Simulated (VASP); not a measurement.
Here is a VASP 6.6.1 calculation.

The input INCAR:

```
ALGO     = Normal         # electronic algorithm
EDIFF    = 1E-6           # SCF threshold, eV
ENCUT    = 650            # plane-wave cutoff, eV
GGA      = PS             # functional
GGA_COMPAT= False        
ISIF     = 2              # what is computed and relaxed
ISMEAR   = -1             # smearing method
ISYM     = 0            
LASPH    = True           # aspherical terms in the spheres
LCHARG   = False          # write CHGCAR
LREAL    = Auto         
LWAVE    = False          # write WAVECAR
NBANDS   = 199            # bands
NELM     = 120            # most SCF steps
PREC     = Accurate       # precision mode
SIGMA    = 0.05           # smearing width, eV
```

The input KPOINTS:

```
Automatic mesh
0
Gamma
  1 1 1
  0.25 0.25 0.25
```

Contents of POSCAR:

```
Li32MgBr32
1.0
   10.8226280000      0.0000000000      0.0000000000
    0.0000000000     10.8226280000      0.0000000000
    0.0000000000      0.0000000000     10.8226280000
Br Mg Li
32 1 32
Direct
    0.2479810000      0.9936420000      0.9934320000
    0.2492380000      0.0084790000      0.4993630000
    0.2491040000      0.4991920000      0.0085700000
    0.7474670000      0.9976260000      0.9974530000
    0.7434560000      0.9936300000      0.4980440000
    0.7434610000      0.4981420000      0.9933980000
    0.7583890000      0.4993570000      0.4992270000
    0.9977860000      0.2480630000      0.9964190000
    0.9727130000      0.2226860000      0.5109990000
    0.9977720000      0.7510130000      0.9950380000
    0.0019720000      0.7490660000      0.4982950000
    0.5008460000      0.2479980000      0.9950430000
    0.4987470000      0.2520030000      0.4982980000
    0.4980060000      0.7481360000      0.0005060000
    0.5081390000      0.7583580000      0.4986130000
    0.9977620000      0.9964830000      0.2477940000
    0.9977700000      0.9952010000      0.7509560000
    0.9725290000      0.5111350000      0.2226960000
    0.0018430000      0.4983600000      0.7488110000
    0.5008290000      0.9952210000      0.2478380000
    0.4979570000      0.0006630000      0.7480050000
    0.4988080000      0.4983930000      0.2518400000
    0.5081930000      0.4988020000      0.7582810000
    0.2608670000      0.2226790000      0.2228060000
    0.2482160000      0.2520290000      0.7489240000
    0.2482700000      0.7491100000      0.2517360000
    0.2486310000      0.7582690000      0.7583800000
    0.7463200000      0.2479740000      0.2478960000
    0.7450590000      0.2479120000      0.7509090000
    0.7450590000      0.7510350000      0.2478370000
    0.7505440000      0.7481130000      0.7479800000
    0.1689490000      0.4191680000      0.4187440000
    0.3050610000      0.5551500000      0.5554350000
    0.9965890000      0.9997930000      0.9995780000
    0.9879640000      0.9937560000      0.4983120000
    0.9878690000      0.4985380000      0.9937250000
    0.9860450000      0.5114210000      0.5107970000
    0.4987730000      0.9985270000      0.9983170000
    0.5020870000      0.9991130000      0.4974860000
    0.5020690000      0.4976960000      0.9989550000
    0.5369790000      0.4886530000      0.4886720000
    0.2482710000      0.2380730000      0.9938060000
    0.2606520000      0.2361550000      0.5109750000
    0.2474790000      0.7522940000      0.9988590000
    0.2390240000      0.7870850000      0.4881460000
    0.7495380000      0.2467280000      0.9995990000
    0.7436890000      0.2381080000      0.4983390000
    0.7483510000      0.7490680000      0.9983320000
    0.7488390000      0.7522350000      0.4975910000
    0.2481100000      0.9938560000      0.2378480000
    0.2474080000      0.9989760000      0.7521070000
    0.2611470000      0.5115770000      0.2362020000
    0.2386110000      0.4887570000      0.7872320000
    0.7495040000      0.9997570000      0.2466490000
    0.7483540000      0.9985390000      0.7488650000
    0.7435590000      0.4984420000      0.2377780000
    0.7488760000      0.4976250000      0.7520620000
    0.0131590000      0.2636010000      0.2632800000
    0.9914450000      0.2417280000      0.7494950000
    0.9911940000      0.7497220000      0.2413910000
    0.9999720000      0.7519660000      0.7517120000
    0.4993950000      0.2414160000      0.2412990000
    0.5016970000      0.2499500000      0.7516760000
    0.5017780000      0.7518980000      0.2498720000
    0.5011230000      0.7511980000      0.7510770000
```

Potentials or basis: VASP PAW PBE potentials, release 64 (Br, Mg, Li_sv).

Command:

```bash
$ cat potpaw_PBE.64/Br/POTCAR potpaw_PBE.64/Mg/POTCAR potpaw_PBE.64/Li_sv/POTCAR > POTCAR
$ mpirun -np 1 vasp_std > vasp.out
```

Question: What does it give for the band gap on the k mesh?

Answer: 1.66 eV.

Question: What does it give for the largest force?

Answer: 0.056 eV/Å.

Stress tensor (GPa, compression positive):
```
1.59 0.17 0.18
0.17 1.60 0.18
0.18 0.18 1.60
```

Caveat: the PAW data sets were made with another functional, which shifts forces and pressure a little.

Timing: the PBEsol single point behind this (65 atoms in its input) needed 99 min of wall time on one MPI rank of Intel Xeon 8259CL. The host was shared with other jobs, which can slow a run.
